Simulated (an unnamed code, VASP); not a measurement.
## Zn in VASP and in the unnamed code

```
Zn
1.0
    -0.95071    1.65303    1.65303
     1.65303   -0.95071    1.65303
     1.65303    1.65303   -0.95071
Zn
1
Direct
  0.00000 0.00000 0.00000
```

Alike in both runs: task single point; functional PBE; k mesh 22 × 22 × 22; occupations gaussian, width 0.15 eV; no spin polarisation.

```csv
,VASP,unnamed code
version,VASP 6.6.1,unnamed code
potentials or method,"VASP PAW PBE potentials, release 64 (Zn)","scalar-relativistic, plane waves, PAW"
plane-wave cutoff (eV),520,520
valence electrons in the cell,12,12
```

|  | VASP | unnamed code | unnamed code less VASP |
| --- | --- | --- | --- |
| gap on the k mesh at the Fermi level (eV) | none | none | - |
| pressure (GPa) | 8.6 | 8.2 | -0.43 |
| traceless stress, the component that is largest in VASP (GPa) | -1.28 | -1.25 | +0.022 |

A gap of «none» marks a metal or a gap that the smearing closes. The functional is the same, so the differences come from potentials, cutoffs and numerics.

How long it took:

- unnamed code: 10 s of wall time on 1 thread of an Arm Neoverse V2, started by `dft run input.yaml --threads 1 --pin off --max-ram 2048MiB --backend cpu --events-out ev --progress --plain --runs-dir out`.

Each time is that of a single run on a host shared with other jobs, which can slow it. A run may also have computed things that aren't shown. The unnamed code was a development build.
